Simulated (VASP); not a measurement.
# B24N23 (a cell with a defect) in VASP: single point with PBE

Aim: the single point of B24N23 (a cell with a defect) with PBE.

Everything below comes from runs of VASP 6.6.1. Logs are shortened: lines on timing, memory, paths and dates and some standing lists are left out, and cuts for length are marked.

**1. The cell of the first run**

The cell holds a defect, 47 atoms: a = 6.118 Å, b = 6.118 Å, c = 8.750 Å, α = 109.49°, β = 109.49°, γ = 92.61°.

**2. Single point, PBE, collinear spin**

Contents of INCAR:

```
ALGO     = Normal         # electronic algorithm
EDIFF    = 1E-6           # SCF threshold, eV
ENCUT    = 520            # plane-wave cutoff, eV
GGA      = PE             # functional
GGA_COMPAT= F            
ISIF     = 2              # what is computed and relaxed
ISMEAR   = 0              # smearing method
ISPIN    = 2              # spin polarisation
KPAR     = 2            
LASPH    = T              # aspherical terms in the spheres
LCHARG   = T              # write CHGCAR
LORBIT   = 11             # projections on sites
LREAL    = Auto         
LVHAR    = T            
LWAVE    = F              # write WAVECAR
MAGMOM   = 0.5 0 0 0 0 0 0 0 0 0 0 0 0 0.5 0.5 0 0 0 0 0 0 0 0 0.5 0 0 0 0 0 0 0 0 0 0 0 0 0 0 0 0 0 0 0 0 0 0 0 # initial moments
NBANDS   = 126            # bands
NCORE    = 2            
NELM     = 200            # most SCF steps
PREC     = Accurate       # precision mode
SIGMA    = 0.05           # smearing width, eV
```

Contents of KPOINTS:

```
k-points
0
Gamma
  2 2 2
```

Contents of POSCAR:

```
B24N23
1.0
   -3.8309090000      2.2117770000     -4.2268550000
    3.8309090000     -2.2117770000     -4.2268550000
   -3.8309090000     -6.6353300000      4.2268550000
B N
24 23
Direct
    0.6568395637      0.3263078435      0.0051063072
    0.1672044792      0.8345754243     -0.0009718009
    0.8326461615      0.0041170343      0.8338611941
    0.3367366561      0.4998028084      0.8332380580
    0.0013357020      0.6677845537      0.6655392761
    0.5012315145      0.1685602954      0.6684335964
    0.1663753198      0.3331867605      0.4992926190
    0.6664959562      0.8334311431      0.4996013688
    0.3323802544     -0.0012383576      0.3327755171
    0.8308576183      0.4985351976      0.3319052394
    0.4999597517      0.6650045219      0.1664838074
   -0.0033882498      0.1666954180      0.1646021283
    0.5837152721      0.9138958910     -0.0006978669
    0.0857418916      0.4237666564     -0.0027989030
    0.7591824003      0.5908294945      0.8305466277
    0.2493980452      0.0846415016      0.8332030566
    0.9172698944      0.2519185983      0.6666086843
    0.4185675772      0.7500698732      0.6662417206
    0.0829609838      0.9169131247      0.4984071980
    0.5835485744      0.4172535133      0.4999686757
    0.2481411531      0.5827708200      0.3316087337
    0.7503832571      0.0817895449      0.3323367031
    0.4130568006      0.2496435319      0.1667286622
    0.9159734659      0.7459829276      0.1622646233
    0.3530120689      0.0203602127     -0.0005229248
    0.0174937352      0.1932151844      0.8341724304
    0.5260836334      0.6855220595      0.8347173477
    0.1877004313      0.8542269688      0.6656739609
    0.6902676581      0.3563412090      0.6695599492
    0.3537694286      0.5204541402      0.4991138972
    0.8539370231      0.0205026783      0.4993495890
    0.5191073187      0.1855758576      0.3328700906
    0.0176534885      0.6838675896      0.3286025897
    0.6877984329      0.8478882927      0.1635898616
    0.1802781910      0.3562755373      0.1635873055
    0.7684644699      0.1028737572      0.0000690135
    0.2719763897      0.6053475157     -0.0007015427
    0.9391796487      0.7748393345      0.8314676004
    0.4375001728      0.2710979942      0.8342125990
    0.1052716895      0.4382664071      0.6663922227
    0.6042204266      0.9382403401      0.6665439835
    0.2706432224      0.1041684515      0.4998022917
    0.7708041231      0.6039388255      0.4996683707
    0.4365122596      0.7704681634      0.3328903179
    0.9360776276      0.2695386489      0.3325333108
    0.5987617205      0.4350933690      0.1687239953
    0.1023254063      0.9355577896      0.1648182780
```

Potentials or basis: VASP PAW PBE potentials, release 64 (B, N).

Command:

```console
> cat potpaw_PBE.64/B/POTCAR potpaw_PBE.64/N/POTCAR > POTCAR
> mpirun -np 4 vasp_std > vasp.out
```

OUTCAR:

```text
EDIFF = 1E-6
   ENCUT = 520
   GGA = PE
   ISIF = 2
   ISMEAR = 0
   ISPIN = 2
   LASPH = T
   LORBIT = 11
   LREAL = Auto
   NELM = 200
   PREC = Accurate

 ion  position               nearest neighbor table
   1  0.657  0.326  0.005-  46 1.53  36 1.55  39 1.56
   2  0.167  0.835  0.999-  47 1.57  38 1.57  37 1.57  25 1.57
   3  0.833  0.004  0.834-  41 1.56  36 1.57  38 1.57  26 1.58
   4  0.337  0.500  0.833-  39 1.56  37 1.57  40 1.58  27 1.58
   5  0.001  0.668  0.666-  38 1.56  43 1.57  40 1.57  28 1.58
   6  0.501  0.169  0.668-  39 1.56  41 1.57  42 1.58  29 1.59
   7  0.166  0.333  0.499-  40 1.57  42 1.57  45 1.57  30 1.58
   8  0.666  0.833  0.500-  41 1.57  43 1.57  44 1.57  31 1.58
   9  0.332  0.999  0.333-  44 1.56  42 1.57  47 1.58  32 1.58
  10  0.831  0.499  0.332-  46 1.56  43 1.57  45 1.57  33 1.59
  11  0.500  0.665  0.166-  46 1.56  37 1.57  44 1.57  34 1.58
  12  0.997  0.167  0.165-  36 1.55  45 1.57  47 1.58  35 1.58
  13  0.584  0.914  0.999-  27 1.56  34 1.56  36 1.58  25 1.58
  14  0.086  0.424  0.997-  37 1.55  26 1.55  35 1.58
  15  0.759  0.591  0.831-  38 1.53  29 1.56  27 1.57
  16  0.249  0.085  0.833-  25 1.57  28 1.58  39 1.58  26 1.60
  17  0.917  0.252  0.667-  26 1.56  29 1.56  31 1.58  40 1.58
[... 28 lines left out ...]
  46  0.599  0.435  0.169-   1 1.53  11 1.56  10 1.56  23 1.56
  47  0.102  0.936  0.165-   2 1.57   9 1.58  24 1.58  12 1.58

  LATTYP: Found a face centered orthorhombic cell.
 ALAT       =     8.4537100000
 B/A-ratio  =     1.0465353114
 C/A-ratio  =     1.8126523958

  Lattice vectors:

 A1 = (   0.0000000000,  -8.8471070000,   0.0000000000)
 A2 = (  -3.8309090000,  -6.6353300000,  -4.2268550000)
 A3 = (   3.8309090000,  -2.2117770000,  -4.2268550000)

Analysis of symmetry for initial positions (statically):
=====================================================================
 Subroutine PRICEL returns:
 Original cell was already a primitive cell.

 Routine SETGRP: Setting up the symmetry group for a
 face centered orthorhombic supercell.

 Subroutine GETGRP returns: Found  1 space group operations
 (whereof  1 operations were pure point group operations)
 out of a pool of  8 trial point group operations.

The static configuration has the point symmetry C_1 .

Analysis of symmetry for dynamics (positions and initial velocities):
=====================================================================
 Subroutine PRICEL returns:
 Original cell was already a primitive cell.

 Routine SETGRP: Setting up the symmetry group for a
 face centered orthorhombic supercell.

 Subroutine GETGRP returns: Found  1 space group operations
[... 234 lines left out ...]
  ---------------------------------------------------
  free energy    TOTEN  =      -401.94444541 eV

  energy without entropy =     -401.94444541  energy(sigma->0) =     -401.94444541

 E-fermi :  11.1818     XC(G=0): -12.6552

 val. band max:       10.8968804666   @ k =   0.0000   0.0000   0.0000
 cond. band min:      11.4614731554   @ k =   0.0000   0.0000   0.0000
 fundamental gap:      0.5645926888
 Fermi energy:        11.1817809656

 spin component 1

 k-point     1 :       0.0000    0.0000    0.0000
  band No.  band energies     occupation
      1     -13.0305      1.00000
      2     -11.3799      1.00000
      3     -11.2562      1.00000
      4     -10.1147      1.00000
      5     -10.0923      1.00000
      6     -10.0721      1.00000
[... 853 lines left out ...]
    104      15.5795      0.00000
    105      15.6537      0.00000
 Fermi energy:        11.1817809656

 spin component 2

 k-point     1 :       0.0000    0.0000    0.0000
  band No.  band energies     occupation
      1     -13.0146      1.00000
      2     -11.3658      1.00000
      3     -11.2379      1.00000
      4     -10.0950      1.00000
      5     -10.0815      1.00000
      6     -10.0680      1.00000
[... 853 lines left out ...]
    104      15.6428      0.00000
    105      15.7061      0.00000
 [bands above 105 left out]

------------------------ aborting loop because EDIFF is reached ----------------------------------------

  FORCE on cell =-STRESS in cart. coord.  units (eV):
  Direction    XX          YY          ZZ          XY          YZ          ZX
  --------------------------------------------------------------------------------------
  -------------------------------------------------------------------------------------
  Total       -6.6069694     -5.7280692      6.2986084      0.5580796     -3.2874601     -1.1998549
  in kB      -36.9455741    -32.0308434     35.2212473      3.1207308    -18.3831790     -6.7094798
  external PRESSURE =     -11.2517234 kB  Pullay stress =       0.0000000 kB

 VOLUME and BASIS-vectors are now :
 -----------------------------------------------------------------------------
  energy-cutoff  :      520.00
  volume of cell :      286.52
      direct lattice vectors                 reciprocal lattice vectors
    -3.830909000  2.211777000 -4.226855000    -0.130517326  0.000000000 -0.118291259
     3.830909000 -2.211777000 -4.226855000     0.065258656 -0.113031299 -0.118291259
    -3.830909000 -6.635330000  4.226855000    -0.065258671 -0.113031299  0.000000000

 POSITION                                       TOTAL-FORCE (eV/Angst)
 -----------------------------------------------------------------------------------
     -1.28580      0.69718     -4.13404         0.017302      0.011077     -0.011708
     -1.27055     -8.10496     -0.01163        -0.002316      0.002206     -0.005856
     -6.36847     -3.70042     -0.01227         0.002002     -0.007517     -0.009049
     -2.56737     -5.88948     -0.01395         0.000600     -0.004346      0.001754
      0.00348     -5.89011     -0.01514         0.001748      0.004624     -0.002550
     -3.83514     -3.69948     -0.00574         0.000198     -0.006888     -0.009220
[... 39 lines left out ...]
     -1.27336     -0.75754     -3.65678         0.001556     -0.004962      0.000759
      2.56063     -2.93655     -3.69032        -0.009959     -0.000725      0.003615
 -----------------------------------------------------------------------------------
    total drift:                                0.002698      0.009913      0.003857

  FREE ENERGIE OF THE ION-ELECTRON SYSTEM (eV)
  ---------------------------------------------------
  free  energy   TOTEN  =      -401.9444454080 eV

  energy  without entropy=     -401.9444454080  energy(sigma->0) =     -401.94444541

 total charge

# of ion       s       p       d       tot
------------------------------------------
    1        0.674   1.318   0.000   1.992
    2        0.682   1.335   0.000   2.017
    3        0.673   1.342   0.000   2.016
    4        0.673   1.343   0.000   2.015
    5        0.675   1.351   0.000   2.026
    6        0.671   1.332   0.000   2.003
[... 39 lines left out ...]
   46        1.217   2.770   0.000   3.987
   47        1.215   2.738   0.000   3.953
--------------------------------------------------
tot         44.062  94.967   0.000 139.029

 magnetization (x)

# of ion       s       p       d       tot
------------------------------------------
    1        0.061   0.263   0.000   0.324
    2        0.003   0.002   0.000   0.005
    3        0.001   0.004   0.000   0.005
    4        0.001   0.004   0.000   0.004
    5        0.000   0.002   0.000   0.003
    6        0.000   0.001   0.000   0.001
[... 39 lines left out ...]
   46        0.001   0.004   0.000   0.005
   47        0.002   0.004   0.000   0.006
--------------------------------------------------
tot          0.120   0.445   0.000   0.565
```

Run time: 7.6 min. Hardware: 4 MPI ranks of Oxide Virtual Turin-like, shared host; peak memory 0.43 GiB.

What came out:

```
Free energy                                           : -401.9444 eV
Pressure                                              : -1.1 GPa
Largest force                                         : 0.044 eV/Å
Band gap on the k mesh                                : 0.56 eV
Net moment                                            : 1.00 μB per cell
Site moments                                          : B +0.32, +0.01, +0.00, +0.04, +0.10, -0.02 (each value once); N +0.00, -0.00, +0.01 (each value once) μB
Valence electrons inside the program's atomic spheres : B 1.99, 2.02, 2.03, 2.00, 2.01, 1.89, 1.92, 1.86 (each value once); N 3.97, 3.96, 3.95, 3.98, 3.99 (each value once)
```

Forces in eV/Å, atoms in the order of the input:
```
B    0.017  0.011 -0.012
B   -0.002  0.002 -0.006
B    0.002 -0.008 -0.009
B    0.001 -0.004  0.002
B    0.002  0.005 -0.003
B    0.000 -0.007 -0.009
B   -0.001 -0.003 -0.005
B   -0.002 -0.003 -0.005
B    0.007 -0.006 -0.009
B   -0.005 -0.001 -0.012
B    0.009  0.002  0.003
B   -0.004  0.000 -0.016
B    0.011  0.002 -0.008
B    0.014  0.010  0.001
B   -0.039 -0.011  0.017
B    0.000 -0.002 -0.004
B    0.007  0.009  0.001
B    0.006  0.003  0.000
B    0.000  0.006  0.001
B   -0.001 -0.003  0.003
B   -0.006  0.002 -0.005
B    0.003 -0.008  0.001
B    0.010 -0.002 -0.003
B    0.005  0.001  0.004
N   -0.008  0.001  0.011
N   -0.015 -0.004  0.002
N    0.005  0.004  0.004
N   -0.008 -0.002  0.002
N    0.012  0.013  0.005
N    0.002  0.002  0.008
N    0.003 -0.003  0.002
N   -0.006  0.005  0.012
N   -0.002 -0.003  0.005
N   -0.012 -0.002  0.001
N    0.000  0.000  0.007
N    0.009  0.001  0.001
N   -0.006 -0.004  0.003
N   -0.002  0.002  0.004
N   -0.006  0.000  0.006
N    0.001 -0.002 -0.003
N    0.008  0.002  0.003
N   -0.003  0.002 -0.001
N    0.002  0.002 -0.003
N   -0.001  0.001  0.004
N    0.004 -0.006 -0.002
N    0.002 -0.005  0.001
N   -0.010 -0.001  0.004
```

Levels at points of the mesh, in eV from the valence-band top:
Spin up:
```tsv
k point	band 91	band 92	band 93	band 94	band 95	band 96	band 97	band 98
(0.00, 0.00, 0.00)	-4.35	-4.15	-4.13	0.00	0.56	0.68	1.80	1.88
(0.50, 0.00, 0.00)	-5.13	-4.76	-4.17	-0.16	0.63	0.86	3.34	3.35
(0.00, 0.50, 0.50)	-5.12	-4.76	-4.12	-0.11	0.73	0.77	3.32	3.34
(0.00, 0.50, 0.00)	-5.12	-4.75	-4.11	-0.11	0.70	0.82	3.30	3.35
(0.50, 0.00, 0.50)	-5.13	-4.75	-4.17	-0.17	0.67	0.85	3.33	3.37
(0.50, 0.50, 0.00)	-5.22	-4.86	-4.17	-0.20	0.73	0.86	3.53	3.62
(0.00, 0.00, 0.50)	-4.50	-4.32	-3.97	-0.08	0.58	0.81	2.53	2.81
(0.50, 0.50, 0.50)	-4.93	-4.89	-4.23	-0.15	0.78	0.92	2.90	3.02
```
Spin down:
| k point | band 89 | band 90 | band 91 | band 92 | band 93 | band 94 | band 95 | band 96 | band 97 | band 98 |
| --- | --- | --- | --- | --- | --- | --- | --- | --- | --- | --- |
| (0.00, 0.00, 0.00) | -5.70 | -4.38 | -4.14 | -4.11 | -4.00 | 0.68 | 0.82 | 1.33 | 1.86 | 1.99 |
| (0.50, 0.00, 0.00) | -5.32 | -5.30 | -5.12 | -4.75 | -3.88 | 0.73 | 0.92 | 1.35 | 3.35 | 3.38 |
| (0.00, 0.50, 0.50) | -5.32 | -5.28 | -5.10 | -4.75 | -3.79 | 0.80 | 0.91 | 1.28 | 3.33 | 3.36 |
| (0.00, 0.50, 0.00) | -5.32 | -5.26 | -5.10 | -4.74 | -3.78 | 0.80 | 0.89 | 1.31 | 3.32 | 3.37 |
| (0.50, 0.00, 0.50) | -5.33 | -5.31 | -5.10 | -4.74 | -3.89 | 0.70 | 0.96 | 1.35 | 3.35 | 3.39 |
| (0.50, 0.50, 0.00) | -5.60 | -5.36 | -5.20 | -4.86 | -3.85 | 0.82 | 1.05 | 1.17 | 3.55 | 3.65 |
| (0.00, 0.00, 0.50) | -5.06 | -4.88 | -4.49 | -4.32 | -3.71 | 0.71 | 0.98 | 1.11 | 2.55 | 2.95 |
| (0.50, 0.50, 0.50) | -5.25 | -5.21 | -4.92 | -4.88 | -3.92 | 0.87 | 1.13 | 1.22 | 2.95 | 3.06 |

Caveat: the k points lie up to 0.55 Å⁻¹ apart.
